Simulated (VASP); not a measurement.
# Si2P (P1) in VASP: single point with r2SCAN

Aim: the single point of Si2P with r2SCAN.

Everything below comes from runs of VASP 6.6.1. Logs are shortened: lines on timing, memory, paths and dates and some standing lists are left out, and cuts for length are marked.

## (1) The cell of the first run

The typed cell holds 3 atoms: a = 3.324 Å, b = 3.204 Å, c = 4.617 Å, α = 70.44°, β = 69.46°, γ = 90.60°.

## (2) Single point, r2SCAN

The input, POSCAR:

```
Si2P
1.0
   -0.0172148900      3.3243538200      0.0105698700
    3.2039767000     -0.0171271100      0.0155531300
    1.5742949000      1.6407077300     -4.0183353200
Si P
2 1
Direct
    0.3573480000      0.3395950000      0.3253850000
    0.6707930000      0.6555390000      0.6647880000
    0.0261710000      0.0329050000      0.9588950000
```

The input, INCAR.step1:

```
ALGO = Normal
EDIFF = 1E-5
ENCUT = 550
GGA = PE
GGA_COMPAT = F
ISMEAR = -1
LASPH = T
LCHARG = F
LREAL = F
LWAVE = T
NBANDS = 14
NELM = 120
PREC = Accurate
SIGMA = 0.0461
```

The input, INCAR.step2:

```
ALGO = Normal
EDIFF = 1E-6
ENCUT = 550
GGA_COMPAT = F
ISIF = 2
ISMEAR = -1
ISTART = 1
LASPH = T
LCHARG = T
LELF = T
LMIXTAU = T
LREAL = F
LVHAR = T
LWAVE = F
METAGGA = R2SCAN
NBANDS = 14
NELM = 120
PREC = Accurate
SIGMA = 0.0461
```

The input, KPOINTS:

```
Automatic mesh
0
Gamma
  6 6 5
  0.5 0 0.5
```

Potentials or basis: VASP PAW PBE potentials, release 64 (Si, P).

Command:

```bash
$ cat potpaw_PBE.64/Si/POTCAR potpaw_PBE.64/P/POTCAR > POTCAR
$ cp INCAR.step1 INCAR
$ mpirun -np 1 vasp_std > vasp.out
$ cp INCAR.step2 INCAR
$ mpirun -np 1 vasp_std > vasp.out
```

OUTCAR:

```text
EDIFF = 1E-6
   ENCUT = 550
   ISIF = 2
   ISMEAR = -1
   ISTART = 1
   LASPH = T
   LREAL = F
   METAGGA = R2SCAN
   NELM = 120
   PREC = Accurate

 ion  position               nearest neighbor table
   1  0.357  0.340  0.325-   3 2.55   2 2.60   2 2.66   2 2.69   2 2.70   3 2.70   3 2.73   3 2.74
                             2 2.75   3 2.80
   2  0.671  0.656  0.665-   3 2.54   3 2.57   1 2.60   3 2.63   3 2.65   1 2.66   1 2.69   1 2.70
                             1 2.75   3 2.85
   3  0.026  0.033  0.959-   2 2.54   1 2.55   2 2.57   2 2.63   2 2.65   1 2.70   1 2.73   1 2.74
                             1 2.80   2 2.85

  LATTYP: Found a triclinic cell.
 ALAT       =     4.6475417801
 B/A-ratio  =     0.7153061453
 C/A-ratio  =     0.6894096659
 COS(alpha) =     0.0105080933
 COS(beta)  =     0.3401606950
 COS(gamma) =     0.3667887690

  Lattice vectors:

 A1 = (  -1.5915097900,   1.6836460900,   4.0289051900)
 A2 = (  -0.0172148900,   3.3243538200,   0.0105698700)
 A3 = (  -3.2039767000,   0.0171271100,  -0.0155531300)

Analysis of symmetry for initial positions (statically):
=====================================================================
 Subroutine PRICEL returns:
 Original cell was already a primitive cell.

 Routine SETGRP: Setting up the symmetry group for a
 triclinic supercell.

 Subroutine GETGRP returns: Found  1 space group operations
 (whereof  1 operations were pure point group operations)
 out of a pool of  2 trial point group operations.

The static configuration has the point symmetry C_1 .

Analysis of symmetry for dynamics (positions and initial velocities):
=====================================================================
 Subroutine PRICEL returns:
 Original cell was already a primitive cell.

 Routine SETGRP: Setting up the symmetry group for a
 triclinic supercell.

 Subroutine GETGRP returns: Found  1 space group operations
 (whereof  1 operations were pure point group operations)
 out of a pool of  2 trial point group operations.

The dynamic configuration has the point symmetry C_1 .

 Subroutine INISYM returns: Found  1 space group operations
 (whereof  1 operations are pure point group operations),
 and found     1 'primitive' translations

[... 103 lines left out ...]
   ISYM   =      2    0-nonsym 1-usesym 2-fastsym
   POTIM  = 0.5000    time-step for ionic-motion
   TEBEG  =    0.0;   TEEND  =   0.0 temperature during run
   PSTRESS=    0.0 pullay stress
   NELECT =      13.0000    total number of electrons
   NUPDOWN=      -1.0000    fix difference up-down
   EMIN   =  10.00;   EMAX   =-10.00  energy-range for DOS
   EFERMI =   0.00;   METHOD = LEGACY
   ISMEAR =    -1;   SIGMA  =   0.05  broadening in eV -4-tet -1-fermi 0-gaus
   EFERMI_NEDOS =   21; number of points for ismear=-14 and -15
   IALGO  =     38    algorithm
   IMIX   =      4    mixing-type and parameters
     AMIX     =   0.40;   BMIX     =  1.00
     AMIX_MAG =   1.60;   BMIX_MAG =  1.00
  volume/ion in A,a.u.               =      14.31        96.58
  Fermi-wavevector in a.u.,A,eV,Ry     =   1.099295  2.077365 16.441940  1.208448
  Thomas-Fermi vector in A             =   2.235687
   LORBIT       =      0    0 simple, 1 ext, 2 COOP (PROOUT), +10 PAW based schemes
   METAGGA = R2SCAN    functional components
   LHFCALC =     F    Hartree Fock is set to
   AEXX    =    0.0000 exact exchange contribution
   IVDW    =     0    specifies the selected vdW correction
   LEPSILON=     F    determine dielectric tensor
   LRPA    =     F    only Hartree local field effects (RPA)
 non-spin polarized calculation
  energy-cutoff  :      550.00
  volume of cell :       42.94
 maximum number of plane-waves:      1274
 NGX is ok and might be reduce to    28

 number of electron      13.0000000 magnetization

 Free energy of the ion-electron system (eV)
  ---------------------------------------------------
  ext. energy  EPLUGINS =         0.00000000
  ---------------------------------------------------
  free energy    TOTEN  =       -24.29636637 eV

  energy without entropy =      -24.28700444  energy(sigma->0) =      -24.29168540

 E-fermi :  10.1295     XC(G=0): -12.0490

 val. band max:       10.1190641055   @ k =   0.4167  -0.3333   0.3000
 cond. band min:      10.1394022889   @ k =  -0.0833   0.0000   0.3000
 fundamental gap:      0.0203381834
 Fermi energy:        10.1294548583

 k-point     1 :       0.0833    0.0000    0.1000
  band No.  band energies     occupation
      1      -5.9756      2.00000
      2       2.3295      2.00000
      3       4.4173      2.00000
      4       6.4267      2.00000
      5       8.4475      2.00000
      6       8.5848      2.00000
      7       9.8396      1.99628
      8      10.8399      0.00000
      9      12.0570      0.00000
     10      14.0369      0.00000
     11      15.4658      0.00000
     12      18.0341      0.00000
     13      19.3001      0.00000
     14      21.6721      0.00000
[... 377 lines left out ...]
      1      -2.6920      2.00000
      2      -0.7099      2.00000
      3       1.6265      2.00000
      4       5.2760      2.00000
      5       8.3494      2.00000
      6       8.8461      2.00000
      7      10.3939      0.00643
      8      12.3845      0.00000
      9      13.8045      0.00000
     10      14.4145      0.00000
     11      14.7454      0.00000
     12      15.7921      0.00000
     13      17.9772      0.00000
     14      19.9495      0.00000

 [... further k-points ...]

------------------------ aborting loop because EDIFF is reached ----------------------------------------

  FORCE on cell =-STRESS in cart. coord.  units (eV):
  Direction    XX          YY          ZZ          XY          YZ          ZX
  --------------------------------------------------------------------------------------
  -------------------------------------------------------------------------------------
  Total        1.7127600     -1.8989838      0.1661579      0.5112832      0.5777912      0.6203119
  in kB       63.9118600    -70.8608228      6.2002031     19.0785996     21.5603525     23.1470165
  external PRESSURE =      -0.2495866 kB  Pullay stress =       0.0000000 kB

 VOLUME and BASIS-vectors are now :
 -----------------------------------------------------------------------------
  energy-cutoff  :      550.00
  volume of cell :       42.94
      direct lattice vectors                 reciprocal lattice vectors
    -0.017214890  3.324353820  0.010569870     0.001008569  0.300424290  0.123059974
     3.203976700 -0.017127110  0.015553130     0.311523787  0.001223556  0.122547714
     1.574294900  1.640707730 -4.018335320     0.001208418  0.000794975 -0.248061247

 POSITION                                       TOTAL-FORCE (eV/Angst)
 -----------------------------------------------------------------------------------
      1.59415      1.71600     -1.29845        -0.125565     -0.076984     -0.029707
      3.13536      3.30945     -2.65406         0.150008      0.078048     -0.038527
      1.61456      1.65970     -3.85237        -0.024443     -0.001065      0.068233
 -----------------------------------------------------------------------------------
    total drift:                                0.000079     -0.000022      0.000153

  FREE ENERGIE OF THE ION-ELECTRON SYSTEM (eV)
  ---------------------------------------------------
  free  energy   TOTEN  =       -24.2963663722 eV

  energy  without entropy=      -24.2870044356  energy(sigma->0) =      -24.29168540
```

OUTCAR.step1:

```text
EDIFF = 1E-5
   ENCUT = 550
   GGA = PE
   ISMEAR = -1
   LASPH = T
[... 640 lines left out ...]
      1.59415      1.71600     -1.29845        -0.120037     -0.093470      0.065171
      3.13536      3.30945     -2.65406         0.170263      0.090263      0.011960
      1.61456      1.65970     -3.85237        -0.050226      0.003207     -0.077130
 -----------------------------------------------------------------------------------
    total drift:                               -0.000058     -0.000022      0.000000

  FREE ENERGIE OF THE ION-ELECTRON SYSTEM (eV)
  ---------------------------------------------------
  free  energy   TOTEN  =       -14.6245602295 eV

  energy  without entropy=      -14.6135461466  energy(sigma->0) =      -14.61905319
```

It took 1.8 min on 1 thread of Intel Xeon 8481C, shared host; peak memory 0.2 GiB.

Results:

| Item | Value |
| --- | --- |
| Free energy | -24.2964 eV |
| Pressure | 0.0 GPa |
| Largest force | 0.173 eV/Å |
| Band gap on the k mesh | zero (an odd number of electrons rules out a gap without spin polarisation) |

Forces in eV/Å, atoms in the order of the input:
```
Si  -0.126 -0.077 -0.030
Si   0.150  0.078 -0.039
P   -0.024 -0.001  0.068
```

Caveat: the stress differs along the axes, from -7 to 6 GPa; the PAW data sets were made with another functional, which shifts forces and pressure a little; an odd number of electrons without spin polarisation forces a metal; a magnetic or distorted state may lie lower.

The gap in the log of VASP goes by the Fermi energy; the results here count the filled bands.